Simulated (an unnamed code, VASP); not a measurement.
**One calculation of MoS2, two programs**

```xyz
3
Lattice="1.5641 0.9030 6.0324 -1.5641 0.9030 6.0324 0.0000 -1.8060 6.0324" Properties=species:S:1:pos:R:3 pbc="T T T"
Mo    0.0000    0.0000    0.0000
S     0.0000    0.0000   13.5728
S     0.0000    0.0000    4.5243
```

Alike in both runs: task single point; functional LDA; k mesh 11 × 11 × 11; no spin polarisation.

```csv
,VASP,unnamed code
version,VASP 6.6.1,unnamed code
potentials or method,"VASP PAW LDA potentials, release 64 (Mo_sv, S), cutoff 520 eV","plane waves, PAW"
occupations,"fermi-dirac, width 0.1 eV",fermi-dirac
valence electrons in the cell,26,26
```

The unnamed code gave:

```
pressure (GPa)                                                : 7.0
traceless stress, the component that is largest in VASP (GPa) : 3.73
```

Estimate VASP's values.

pressure (GPa): 7.1; traceless stress, the component that is largest in VASP (GPa): 3.75.

LDA's correlation is that of Perdew and Zunger in VASP and of Perdew and Wang (1992) in the unnamed code.
